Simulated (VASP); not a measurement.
Here is a VASP 6.6.1 calculation.

The input INCAR:

```
SYSTEM = Ag
  PREC = Accurate
  ENCUT = 520
  EDIFF = 1E-7
  ISMEAR = 0
  SIGMA = 0.1
  LREAL = .FALSE.
  LASPH = .TRUE.
  NELM = 100
  ALGO = Normal
  ISIF = 2
  LWAVE = .FALSE.
  LCHARG = .FALSE.
  LDIPOL = .TRUE.
  IDIPOL = 3
  DIPOL = 0.5 0.5 0.500
  GGA = PS
  IBRION = 2
  NSW = 80
  EDIFFG = -0.02
```

Contents of KPOINTS:

```
Automatic mesh
0
G
  12 12 1
  0 0 0
```

File POSCAR:

```
Ag
1.0
    2.8670626747      0.0000000000      0.0000000000
   -1.4335313374      2.4829491106      0.0000000000
    0.0000000000      0.0000000000     24.3814298743
Ag
5
Direct
    0.3333333333      0.6666666667      0.3076111630
    0.6666666667      0.3333333333      0.4038055815
    0.3333333333      0.6666666667      0.5000000000
    0.6666666667      0.3333333333      0.5961944185
    0.3333333333      0.6666666667      0.6923888370
```

Potentials or basis: VASP PAW PBE potentials, release 64 (Ag).

Command:

```bash
$ cat potpaw_PBE.64/Ag/POTCAR > POTCAR
$ mpirun -np 1 vasp_std > vasp.out
```

**Question.** What does it give for the band gap on the k mesh?

**Answer.** Zero (an odd number of electrons rules out a gap without spin polarisation).

**Question.** Predict the energy gained by relaxing.

**Answer.** 0.2 meV/atom.

Step by step:
| step | energy change (eV) | largest force (eV/Å) | pressure (GPa) |
| --- | --- | --- | --- |
| 1 | 0.0000 | 0.0635 | -0.91 |
| 2 | -0.0003 | 0.0447 | -0.90 |
| 3 | -0.0007 | 0.0301 | -0.90 |
| 4 | -0.0008 | 0.0268 | -0.88 |
| 5 | -0.0011 | 0.0156 | -0.81 |

Caveat: the PAW data sets were made with another functional, which shifts forces and pressure a little.

The PBEsol relaxation behind this (5 atoms in its input) took 6.9 min on one MPI rank of Intel Xeon 8481C. The host was shared with other jobs, which can slow a run.
